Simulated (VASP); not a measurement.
# HPt16 in VASP: further runs

HPt16 is run at these levels: PBE; tasks: single point.

All numbers are computed with VASP 6.6.1; they aren't measurements. Logs are shortened: lines on timing, memory, paths and dates and some standing lists are left out, and cuts for length are marked.

### 1 The cell of the first run

The cell holds a slab with vacuum, 17 atoms: a = 5.549 Å, b = 5.549 Å, c = 19.797 Å, α = 90.00°, β = 90.00°, γ = 60.00°.

### 2 Single point, PBE

The input, INCAR:

```
SYSTEM = HPt16
PREC     = Accurate       ! precision mode
ENCUT    = 400            ! plane-wave cutoff, eV
EDIFF    = 1E-6           ! SCF threshold, eV
ISMEAR   = 0              ! smearing method
SIGMA    = 0.1            ! smearing width, eV
LREAL    = .FALSE.        ! projectors in reciprocal space
LASPH    = .TRUE.         ! aspherical terms in the spheres
NELM     = 120            ! most SCF steps
ALGO     = Normal         ! electronic algorithm
ISIF     = 2              ! what is computed and relaxed
LWAVE    = .FALSE.        ! write WAVECAR
LCHARG   = .FALSE.        ! write CHGCAR
GGA      = PE             ! functional
NBANDS   = 94             ! bands
GGA_COMPAT= .FALSE.      
NELMDL   = -8
```

The input, KPOINTS:

```
regular mesh
0
G
  6 6 1
  0 0 0
```

The input, POSCAR:

```
HPt16
1.0
    5.5493740200      0.0000000000      0.0000000000
    2.7746870100      4.8058988800      0.0000000000
    0.0000000000      0.0000000000     19.7965673700
Pt H
16 1
Direct
    0.0000000000      0.0000000000      0.3283397510
    0.5000000000      0.0000000000      0.3283397510
    0.0000000000      0.5000000000      0.3283397510
    0.5000000000      0.5000000000      0.3283397510
    0.1666666667      0.1666666667      0.4427799170
    0.6666666667      0.1666666667      0.4427799170
    0.1666666667      0.6666666667      0.4427799170
    0.6666666667      0.6666666667      0.4427799170
    0.8333333333      0.3333333333      0.5572200830
    0.3333333333      0.3333333333      0.5572200830
    0.8333333333      0.8333333333      0.5572200830
    0.3333333333      0.8333333333      0.5572200830
    0.0000000000      0.0000000000      0.6716602490
    0.5000000000      0.0000000000      0.6716602490
    0.0000000000      0.5000000000      0.6716602490
    0.5000000000      0.5000000000      0.6716602490
    0.0833333333      0.0833333333      0.7246997473
```

Potentials or basis: VASP PAW PBE potentials, release 64 (Pt, H).

Launch:

```bash
$ cat potpaw_PBE.64/Pt/POTCAR potpaw_PBE.64/H/POTCAR > POTCAR
$ mpirun -np 1 vasp_std > vasp.out
```

OUTCAR:

```text
SYSTEM = HPt16
   PREC = Accurate
   ENCUT = 400
   EDIFF = 1E-6
   ISMEAR = 0
   LREAL = .FALSE.
   LASPH = .TRUE.
   NELM = 120
   ISIF = 2
   GGA = PE
   NELMDL = -8

 ion  position               nearest neighbor table
   1  0.000  0.000  0.328-   6 2.77   5 2.77   7 2.77   2 2.77   2 2.77   3 2.77   4 2.77   3 2.77
                             4 2.77
   2  0.500  0.000  0.328-   5 2.77   6 2.77   8 2.77   1 2.77   1 2.77   3 2.77   4 2.77   4 2.77
                             3 2.77
   3  0.000  0.500  0.328-   8 2.77   7 2.77   5 2.77   4 2.77   4 2.77   1 2.77   2 2.77   2 2.77
                             1 2.77
   4  0.500  0.500  0.328-   7 2.77   8 2.77   6 2.77   3 2.77   3 2.77   1 2.77   2 2.77   1 2.77
                             2 2.77
   5  0.167  0.167  0.443-  10 2.77   2 2.77   9 2.77   1 2.77   3 2.77   6 2.77   6 2.77  12 2.77
                             7 2.77   8 2.77   7 2.77   8 2.77
   6  0.667  0.167  0.443-   9 2.77   1 2.77  10 2.77   2 2.77   4 2.77   5 2.77   5 2.77  11 2.77
                             7 2.77   8 2.77   8 2.77   7 2.77
   7  0.167  0.667  0.443-  12 2.77   4 2.77  11 2.77   3 2.77   1 2.77   8 2.77   8 2.77  10 2.77
                             5 2.77   6 2.77   6 2.77   5 2.77
   8  0.667  0.667  0.443-  11 2.77   3 2.77  12 2.77   4 2.77   2 2.77   7 2.77   7 2.77   9 2.77
                             5 2.77   6 2.77   5 2.77   6 2.77
   9  0.833  0.333  0.557-   6 2.77  16 2.77   5 2.77  15 2.77  13 2.77  10 2.77  10 2.77   8 2.77
                            11 2.77  12 2.77  11 2.77  12 2.77
  10  0.333  0.333  0.557-   5 2.77  15 2.77   6 2.77  16 2.77  14 2.77   9 2.77   9 2.77   7 2.77
                            11 2.77  12 2.77  12 2.77  11 2.77
  11  0.833  0.833  0.557-   8 2.77  14 2.77   7 2.77  13 2.77  15 2.77  12 2.77  12 2.77   6 2.77
                             9 2.77  10 2.77  10 2.77   9 2.77
  12  0.333  0.833  0.557-   7 2.77  13 2.77   8 2.77  14 2.77  16 2.77  11 2.77  11 2.77   5 2.77
                             9 2.77  10 2.77   9 2.77  10 2.77
  13  0.000  0.000  0.672-  17 1.32  12 2.77  11 2.77   9 2.77  14 2.77  14 2.77  15 2.77  16 2.77
                            15 2.77  16 2.77
  14  0.500  0.000  0.672-  11 2.77  12 2.77  10 2.77  13 2.77  13 2.77  15 2.77  16 2.77  16 2.77
                            15 2.77
  15  0.000  0.500  0.672-  10 2.77   9 2.77  11 2.77  16 2.77  16 2.77  13 2.77  14 2.77  14 2.77
                            13 2.77
  16  0.500  0.500  0.672-   9 2.77  10 2.77  12 2.77  15 2.77  15 2.77  13 2.77  14 2.77  13 2.77
                            14 2.77
  17  0.083  0.083  0.725-  13 1.32

  LATTYP: Found a hexagonal cell.
 ALAT       =     5.5493740231
 C/A-ratio  =     3.5673514324

  Lattice vectors:

 A1 = (  -2.7746870100,  -4.8058988800,   0.0000000000)
 A2 = (   5.5493740200,   0.0000000000,   0.0000000000)
 A3 = (   0.0000000000,   0.0000000000,  19.7965673700)

Analysis of symmetry for initial positions (statically):
=====================================================================
 Subroutine PRICEL returns:
 Original cell was already a primitive cell.

 Routine SETGRP: Setting up the symmetry group for a
 hexagonal supercell.

 Subroutine GETGRP returns: Found  2 space group operations
 (whereof  2 operations were pure point group operations)
 out of a pool of 24 trial point group operations.

The static configuration has the point symmetry C_1h.

Analysis of symmetry for dynamics (positions and initial velocities):
=====================================================================
 Subroutine PRICEL returns:
 Original cell was already a primitive cell.

 Routine SETGRP: Setting up the symmetry group for a
 hexagonal supercell.

 Subroutine GETGRP returns: Found  2 space group operations
 (whereof  2 operations were pure point group operations)
 out of a pool of 24 trial point group operations.

The dynamic configuration has the point symmetry C_1h.

 Subroutine INISYM returns: Found  2 space group operations
 (whereof  2 operations are pure point group operations),
 and found     1 'primitive' translations

----------------------------------------------------------------------------------------

                                     Primitive cell

  volume of cell :     527.9691

  direct lattice vectors                    reciprocal lattice vectors
     5.549374020  0.000000000  0.000000000     0.180200505 -0.104038810  0.000000000
     2.774687010  4.805898880  0.000000000     0.000000000  0.208077620  0.000000000
     0.000000000  0.000000000 19.796567370     0.000000000  0.000000000  0.050513808

  length of vectors
     5.549374020  5.549374023 19.796567370     0.208077620  0.208077620  0.050513808

  position of ions in fractional coordinates (direct lattice)
     0.000000000  0.000000000  0.328339751
     0.500000000  0.000000000  0.328339751
     0.000000000  0.500000000  0.328339751
     0.500000000  0.500000000  0.328339751
     0.166666667  0.166666667  0.442779917
     0.666666667  0.166666667  0.442779917
[... 9 lines left out ...]
     0.500000000  0.500000000  0.671660249
     0.083333333  0.083333333  0.724699747

  ion indices of the primitive-cell ions
   primitive index   ion index
                 1           1
                 2           2
                 3           3
                 4           4
                 5           5
                 6           6
[... 9 lines left out ...]
                16          16
                17          17

----------------------------------------------------------------------------------------

 KPOINTS: regular mesh

Automatic generation of k-mesh.
 Grid dimensions read from file:
 generate k-points for:    6    6    1

 Generating k-lattice:

  Cartesian coordinates                     Fractional coordinates (reciprocal lattice)
     0.030033417 -0.017339802  0.000000000     0.166666667  0.000000000  0.000000000
     0.000000000  0.034679603  0.000000000     0.000000000  0.166666667  0.000000000
     0.000000000  0.000000000  0.050513808     0.000000000  0.000000000  1.000000000

  Length of vectors
     0.034679603  0.034679603  0.050513808

  Shift w.r.t. Gamma in fractional coordinates (k-lattice)
     0.000000000  0.000000000  0.000000000

 Subroutine IBZKPT returns following result:
 ===========================================

 Found     13 irreducible k-points:

 Following reciprocal coordinates:
            Coordinates               Weight
  0.000000  0.000000  0.000000      1.000000
  0.166667 -0.000000  0.000000      4.000000
  0.166667  0.166667  0.000000      2.000000
  0.333333 -0.000000  0.000000      4.000000
  0.333333  0.333333  0.000000      2.000000
  0.500000  0.000000  0.000000      2.000000
  0.500000  0.500000  0.000000      1.000000
  0.333333  0.166667  0.000000      4.000000
 -0.166667  0.166667  0.000000      2.000000
  0.500000  0.166667  0.000000      4.000000
  0.333333  0.500000  0.000000      4.000000
 -0.166667  0.333333  0.000000      4.000000
 -0.333333  0.333333  0.000000      2.000000
   k-points           NKPTS =     13   k-points in BZ     NKDIM =     13   number of bands    NBANDS=     94
   number of dos      NEDOS =    301   number of ions     NIONS =     17
   total plane-waves  NPLWV = 181440
   dimension x,y,z NGX =    36 NGY =   36 NGZ =  140
   dimension x,y,z NGXF=    72 NGYF=   72 NGZF=  280
   ions per type =              16   1
   NGX,Y,Z   is equivalent  to a cutoff of  10.78, 10.78, 11.76 a.u.
   NGXF,Y,Z  is equivalent  to a cutoff of  21.57, 21.57, 23.51 a.u.
 SYSTEM =  HPt16
   PREC   = accura    normal or accurate (medium, high low for compatibility)
   ISTART =      0    job   : 0-new  1-cont  2-samecut
   ICHARG =      2    charge: 1-file 2-atom 10-const
   ISPIN  =      1    spin polarized calculation?
   LNONCOLLINEAR =      F non collinear calculations
   LSORBIT =      F    spin-orbit coupling
   LASPH  =      T    aspherical Exc in radial PAW
   ENCUT  =  400.0 eV  29.40 Ry    5.42 a.u.   9.05  9.05 32.28*2*pi/ulx,y,z
   NELM   =    120;   NELMIN=  2; NELMDL= -8     # of ELM steps
   EDIFF  = 0.1E-05   stopping-criterion for ELM
   LREAL  =      F    real-space projection
   EDIFFG = 0.1E-04   stopping-criterion for IOM
   NSW    =      0    number of steps for IOM
   IBRION =     -1    ionic relax: 0-MD 1-quasi-New 2-CG
   NFREE  =      0    steps in history (QN), initial steepest desc. (CG)
   ISIF   =      2    stress and relaxation
   ISYM   =      2    0-nonsym 1-usesym 2-fastsym
   POTIM  = 0.5000    time-step for ionic-motion
   TEBEG  =    0.0;   TEEND  =   0.0 temperature during run
   PSTRESS=    0.0 pullay stress
   NELECT =     161.0000    total number of electrons
   NUPDOWN=      -1.0000    fix difference up-down
   EMIN   =  10.00;   EMAX   =-10.00  energy-range for DOS
   EFERMI =   0.00;   METHOD = LEGACY
   ISMEAR =     0;   SIGMA  =   0.10  broadening in eV -4-tet -1-fermi 0-gaus
   EFERMI_NEDOS =   21; number of points for ismear=-14 and -15
   IALGO  =     38    algorithm
   IMIX   =      4    mixing-type and parameters
     AMIX     =   0.40;   BMIX     =  1.00
     AMIX_MAG =   1.60;   BMIX_MAG =  1.00
  volume/ion in A,a.u.               =      31.06       209.58
  Fermi-wavevector in a.u.,A,eV,Ry     =   1.101913  2.082314 16.520359  1.214212
  Thomas-Fermi vector in A             =   2.238348
   LORBIT       =      0    0 simple, 1 ext, 2 COOP (PROOUT), +10 PAW based schemes
   GGA     = PE    functional components
   LHFCALC =     F    Hartree Fock is set to
   AEXX    =    0.0000 exact exchange contribution
   IVDW    =     0    specifies the selected vdW correction
   LEPSILON=     F    determine dielectric tensor
   LRPA    =     F    only Hartree local field effects (RPA)
 non-spin polarized calculation
 Gauss-broadening in eV      SIGMA  =   0.10
  energy-cutoff  :      400.00
  volume of cell :      527.97
 maximum number of plane-waves:      9645
   NGX = 19   NGY = 19   NGZ = 65

 number of electron     161.0000009 magnetization

 Free energy of the ion-electron system (eV)
  ---------------------------------------------------
  ext. energy  EPLUGINS =         0.00000000
  ---------------------------------------------------
  free energy    TOTEN  =       -95.58900898 eV

  energy without entropy =      -95.46542254  energy(sigma->0) =      -95.52721576

 E-fermi :   2.0988     XC(G=0):  -7.1059

 val. band max:        2.0808102337   @ k =   0.1667   0.1667   0.0000
 cond. band min:       2.0992159180   @ k =   0.5000   0.0000   0.0000
 fundamental gap:      0.0184056843
 Fermi energy:         2.0987598399

 k-point     1 :       0.0000    0.0000    0.0000
  band No.  band energies     occupation
      1      -7.5886      2.00000
      2      -6.4910      2.00000
      3      -5.6041      2.00000
      4      -4.9838      2.00000
      5      -4.9460      2.00000
      6      -4.7473      2.00000
[... 84 lines left out ...]
     91       4.4858      0.00000
     92       4.7560      0.00000

 k-point     2 :       0.1667   -0.0000    0.0000
  band No.  band energies     occupation
      1      -7.3515      2.00000
      2      -6.2998      2.00000
      3      -5.4534      2.00000
      4      -4.8025      2.00000
      5      -4.7507      2.00000
      6      -4.6626      2.00000
[... 1129 lines left out ...]
     91       4.9782      0.00000
     92       5.0321      0.00000
 [bands above 92 left out]

------------------------ aborting loop because EDIFF is reached ----------------------------------------

  FORCE on cell =-STRESS in cart. coord.  units (eV):
  Direction    XX          YY          ZZ          XY          YZ          ZX
  --------------------------------------------------------------------------------------
  -------------------------------------------------------------------------------------
  Total       -0.7425505     -2.7307532     19.1828987      1.7218340      2.9819210      5.1648466
  in kB       -2.2533469     -8.2867553     58.2125063      5.2250849      9.0489503     15.6732655
  external PRESSURE =      15.8908014 kB  Pullay stress =       0.0000000 kB

 VOLUME and BASIS-vectors are now :
 -----------------------------------------------------------------------------
  energy-cutoff  :      400.00
  volume of cell :      527.97
      direct lattice vectors                 reciprocal lattice vectors
     5.549374020  0.000000000  0.000000000     0.180200505 -0.104038810  0.000000000
     2.774687010  4.805898880  0.000000000     0.000000000  0.208077620  0.000000000
     0.000000000  0.000000000 19.796567370     0.000000000  0.000000000  0.050513808

 POSITION                                       TOTAL-FORCE (eV/Angst)
 -----------------------------------------------------------------------------------
      0.00000      0.00000      6.50000        -0.004654     -0.002687     -0.408015
      2.77469      0.00000      6.50000        -0.000145      0.027602     -0.425606
      1.38734      2.40295      6.50000         0.023831     -0.013927     -0.425606
      4.16203      2.40295      6.50000        -0.061870     -0.035721     -0.498902
      1.38734      0.80098      8.76552         0.008171      0.004718      0.227496
      4.16203      0.80098      8.76552        -0.005373     -0.004995      0.237118
[... 9 lines left out ...]
      4.16203      2.40295     13.29657        -0.045620     -0.026339      0.345420
      0.69367      0.40049     14.34657         4.145433      2.393367      7.175143
 -----------------------------------------------------------------------------------
    total drift:                               -0.000000     -0.000000      0.000027

  FREE ENERGIE OF THE ION-ELECTRON SYSTEM (eV)
  ---------------------------------------------------
  free  energy   TOTEN  =       -95.5890089769 eV

  energy  without entropy=      -95.4654225369  energy(sigma->0) =      -95.52721576
```

Wall time 28 min (1 thread of Intel Xeon 8259CL, shared host); peak memory 0.64 GiB.

Results:

```yaml
Free_energy: -95.5890 eV
Largest_force: 8.625 eV/Å
Band_gap_on_the_k_mesh: zero (an odd number of electrons rules out a gap without spin polarisation)
```

Forces on the atoms (eV/Å):
```
Pt  -0.005 -0.003 -0.408
Pt   0.000  0.028 -0.426
Pt   0.024 -0.014 -0.426
Pt  -0.062 -0.036 -0.499
Pt   0.008  0.005  0.227
Pt  -0.005 -0.005  0.237
Pt  -0.007 -0.002  0.237
Pt  -0.107 -0.062 -0.101
Pt  -0.034  0.062 -0.392
Pt   0.014  0.008 -0.244
Pt  -0.023 -0.013 -0.169
Pt   0.037 -0.061 -0.392
Pt  -4.368 -2.522 -5.766
Pt   0.349 -0.108  0.300
Pt   0.081  0.357  0.300
Pt  -0.046 -0.026  0.345
H    4.145  2.393  7.175
```

Levels at points of the mesh, in eV from the Fermi level:
```
           k point  band 77  band 78  band 79  band 80  band 81  band 82  band 83  band 84
(0.00, 0.00, 0.00)     0.27     0.27     0.36     0.43     0.43     0.53     0.58     0.58
(0.50, 0.00, 0.00)    -0.49    -0.34    -0.07     0.00     0.06     0.06     0.13     0.25
(0.50, 0.50, 0.00)    -0.47    -0.34    -0.09     0.03     0.05     0.06     0.12     0.23
```

Caveat: there is no dipole correction, which matters where the two faces differ; spin-orbit coupling is left out, which moves the levels of the heavy elements.

[end of part 1 of 2]
